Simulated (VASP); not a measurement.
## NaCl: single point with PBE

Crystal: NaCl.

```xyz
2
Lattice="0.0000 2.8477 2.8477 2.8477 0.0000 2.8477 2.8477 2.8477 0.0000" Properties=species:S:1:pos:R:3 pbc="T T T"
Na    0.0000    0.0000    0.0000
Cl    2.8477    2.8477    2.8477
```

| Property | Result |
| --- | --- |
| Program | VASP 6.6.1 |
| Task | single point |
| Functional | PBE |
| Potentials or basis | VASP PAW PBE potentials, release 64 (Na_pv, Cl) |
| Cutoff | 500 eV |
| k mesh | 8 × 8 × 8 |
| Occupations | gaussian, width 0.02 eV |
| Spin | no spin polarisation |

The pressure is 0.0 GPa and the band gap on the k mesh is 5.00 eV.

Levels at points of the mesh, in eV from the valence-band top:
```csv
k point,band 3,band 4,band 5,band 6,band 7,band 8,band 9,band 10,band 11,band 12
"(0.00, 0.00, 0.00)",-20.88,-12.59,0.00,0.00,0.00,5.00,11.09,11.09,11.09,13.21
"(0.50, 0.00, 0.00)",-20.88,-12.29,-1.84,-0.25,-0.25,7.22,10.39,10.90,10.90,14.79
"(0.50, 0.50, 0.00)",-20.88,-12.24,-1.58,-0.57,-0.57,7.45,8.10,11.11,14.51,14.51
```

It took 38 s on 1 thread of Intel Xeon 8481C, on a shared host, peak memory 0.16 GiB.

A k mesh can miss the band edges. As with any semilocal functional, this PBE gap is likely too small.
